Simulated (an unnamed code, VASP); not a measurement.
# Se in VASP and in the unnamed code

The input POSCAR:

```
Se
1.0
    6.7868183053      0.0000000000      0.0000000000
   -3.3934091526      5.8775570632      0.0000000000
    0.0000000000      0.0000000000      2.4736945772
Se
3
Direct
    1.0000000000      0.0000000000      0.0000000000
    0.3333333333      0.6666666667      0.5000000000
    0.6666666667      0.3333333333      0.5000000000
```

INCAR.step1

```
PREC = Accurate ; ENCUT = 520
ISMEAR = -1 ; SIGMA = 0.1
LREAL = F ; LASPH = T
NELM = 100 ; NBANDS = 16
GGA = PE ; ALGO = Normal
EDIFF = 1E-4 ; LWAVE = T
LCHARG = F
```

File INCAR.step2:

```
PREC = Accurate ; ENCUT = 520
EDIFF = 1E-6 ; ISMEAR = -1
SIGMA = 0.1 ; LREAL = F
LASPH = T ; NELM = 100
ALGO = Normal ; ISIF = 2
LWAVE = F ; LCHARG = F
METAGGA = R2SCAN ; LMIXTAU = T
NBANDS = 16 ; ISTART = 1
```

The input KPOINTS:

```
regular mesh
0
Gamma
  7 7 15
```

Input for the unnamed code:

```yaml
crystal:
  lattice:
    - [6.7868183053, 0.0, 0.0]
    - [-3.3934091526, 5.8775570632, 0.0]
    - [0.0, 0.0, 2.4736945772]
  atoms:
    - { symbol: Se, position: [1.0, 0.0, 0.0] }
    - { symbol: Se, position: [0.3333333333, 0.6666666667, 0.5] }
    - { symbol: Se, position: [0.6666666667, 0.3333333333, 0.5] }
hamiltonian:
  xc: r2scan
  pseudopotentials:
    kind: paw
    paw:
      Se: "pseudopotentials/Se.paw"
basis:
  ecutwfc: 500
  fft_grid_basis: typed
kpoints:
  mp_grid: { grid: [7, 7, 15], shift: [0, 0, 0] }
magnetization:
  spin_polarized: false
scf:
  occupations: { method: fermi_dirac, width: 0.1 }
  lower_state_search: "off"
output:
  stress: true
```

Alike in both runs: task single point; functional r2SCAN; k mesh 7 × 7 × 15; occupations fermi-dirac, width 0.1 eV; no spin polarisation.

|  | VASP | unnamed code |
| --- | --- | --- |
| version | VASP 6.6.1 | unnamed code |
| potentials or method | VASP PAW PBE potentials, release 64 (Se) | plane waves (500 eV) with PAW, scalar-relativistic |
| plane-wave cutoff (eV) | 520 | 500 |
| valence electrons in the cell | 18 | 48 |

```tsv
	VASP	unnamed code	unnamed code less VASP
pressure (GPa)	-3.3	-3.2	+0.05
traceless stress, the component that is largest in VASP (GPa)	-5.14	-5.09	+0.057
```

VASP's potentials were made for PBE, not for r2SCAN. The functional is the same, so the differences come from potentials, cutoffs and numerics. VASP's potentials hold 18 valence electrons a cell and the unnamed code's 48, so a difference there can come from the potentials and not from the codes.

How long it took:

|  | VASP | unnamed code |
| --- | --- | --- |
| wall time | not given | 32 s |
| run on | 1 core | 1 thread |
| processor | Intel Xeon Platinum 8488C (Sapphire Rapids) | Intel Xeon Platinum 8259CL (Skylake/Cascade Lake) |
| launch command | `mpirun -np 1 vasp_std > vasp.out` | `dft run input.yaml --threads 1 --pin off --max-ram 3584MiB --backend cpu --events-out ev --progress --plain --runs-dir out` |

Each time is that of a single run on a shared host, so it is rough. A run may also have computed things that aren't shown. The unnamed code was a development build. These times show the scale of the cost.
